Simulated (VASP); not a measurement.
Runs of VASP 6.6.1 on NbN. The structure is that of space group Fm-3m (No. 225), or close to it. The cells are those of the table. 

```csv
cell,gap on the mesh (eV),pressure (GPa)
"a = 3.088, b = 3.088, c = 3.103 Å, angles 59.8, 59.8, 60.3°, 2 atoms",none,-4.3
"a = 3.150, b = 3.150, c = 3.103 Å, angles 60.5, 60.5, 59.0°, 2 atoms",none,-15.7
"a = 3.119, b = 3.119, c = 3.103 Å, angles 60.2, 60.2, 59.7°, 2 atoms",none,(b)
"a = 3.088, b = 3.088, c = 3.072 Å, angles 60.2, 60.2, 59.7°, 2 atoms",none,(a)
"a = 3.135, b = 3.135, c = 3.103 Å, angles 60.3, 60.3, 59.3°, 2 atoms",none,-13.3
"a = 3.135, b = 3.135, c = 3.166 Å, angles 59.7, 59.7, 60.7°, 2 atoms",none,-18.8
```

Alike in all rows: task electric field gradients; level LDA; potentials or basis VASP PAW LDA potentials, release 64 (Nb_sv, N); no spin polarisation; k mesh 13 × 13 × 13; cutoff (eV) 520; smearing fermi-dirac 0.08 eV.

Q: Estimate the missing entries.

A: (a) -0.9; (b) -10.6.

A k mesh can miss the band edges, and the runs leave out spin-orbit coupling on Nb.

A gap of «none» marks levels without a gap at the run's occupations.

Cost: 6 timed runs behind this (inputs of 2 atoms) needed 41 to 48 s of wall time each (median 45 s), on one MPI rank of Intel Xeon 6975P-C. Launch command: `mpirun -np 1 vasp_std > vasp.out`. The hosts were shared with other jobs.
